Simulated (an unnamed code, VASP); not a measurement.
## MoSeS in VASP and in the unnamed code

File INCAR:

```
PREC = Accurate
ENCUT = 450
EDIFF = 1E-7
ISMEAR = 0
SIGMA = 0.05
LREAL = F
LASPH = T
NELM = 120
ALGO = Normal
ISIF = 2
LWAVE = F
LCHARG = F
LDIPOL = T
IDIPOL = 3
DIPOL = 0.5 0.5 0.501
GGA = PE
IVDW = 12
IBRION = 2
NSW = 60
EDIFFG = -0.04
GGA_COMPAT = F
NELMIN = 4
NELMDL = -8
```

File KPOINTS:

```
Automatic mesh
0
Gamma
  9 9 1
```

POSCAR

```
MoSeS
1.0
    3.2171479347      0.0000000000      0.0000000000
   -1.6085739673      2.7861318392      0.0000000000
    0.0000000000      0.0000000000     20.2428687505
Mo S Se
1 1 1
Direct
    0.0000000000      0.0000000000      0.5043436828
    0.3333333333      0.6666666667      0.5800990411
    0.3333333333      0.6666666667      0.4199009589
```

Input for the unnamed code:

```yaml
crystal:
  lattice:
    - [3.2171479347, 0.0, 0.0]
    - [-1.6085739673, 2.7861318392, 0.0]
    - [0.0, 0.0, 20.2428687505]
  atoms:
    - { symbol: Mo, position: [0.0, 0.0, 0.5043436828] }
    - { symbol: S, position: [0.3333333333, 0.6666666667, 0.5800990411] }
    - { symbol: Se, position: [0.3333333333, 0.6666666667, 0.4199009589] }
basis:
  ecutwfc: 420.0
  fft_grid_basis: typed
kpoints:
  mp_grid: { grid: [9, 9, 1] }
hamiltonian:
  xc: pbe
  dispersion: d3bj
  pseudopotentials: { kind: paw }
scf:
  occupations: { method: gaussian, width: 0.05 }
output:
  forces: true
  eigenvalues: true
efield:
  axis: 3
  dipole_correction: true
  ramp_width: 0.04
relax:
  adjacent_minimum: "off"
  f_tol: 0.04
  max_steps: 40
```

Alike in both runs: task relaxation of the atoms; functional PBE; dispersion D3(BJ); k mesh 9 × 9 × 1; occupations gaussian, width 0.05 eV; no spin polarisation.

```csv
,VASP,unnamed code
version,VASP 6.6.1,unnamed code
potentials or method,"VASP PAW PBE potentials, release 64 (Mo_sv, S, Se)","scalar-relativistic, plane waves, PAW"
plane-wave cutoff (eV),450,420
valence electrons in the cell,26,36
```

|  | VASP | unnamed code | unnamed code less VASP |
| --- | --- | --- | --- |
| gap on the k mesh at the Fermi level, each at its own relaxed structure (eV) | 1.67 | 1.67 | -0.002 |

VASP's potentials hold 26 valence electrons a cell and the unnamed code's 36, so a difference there can come from the potentials and not from the codes.

How long it took:

|  | VASP | unnamed code |
| --- | --- | --- |
| wall time | not given | 11 s |
| run on | 1 core | 1 thread |
| processor | virtual AMD Turin | Arm Neoverse V1 |
| launch command | `mpirun -np 1 vasp_std > vasp.out` | `dft run input.yaml --threads 1 --pin off --max-ram 2211MiB --backend cpu --events-out ev --progress --plain --runs-dir out` |

Each run was timed once on a shared host, so it is rough. The unnamed code's time covers its whole relaxation, of 2 steps. The unnamed code was a development build.
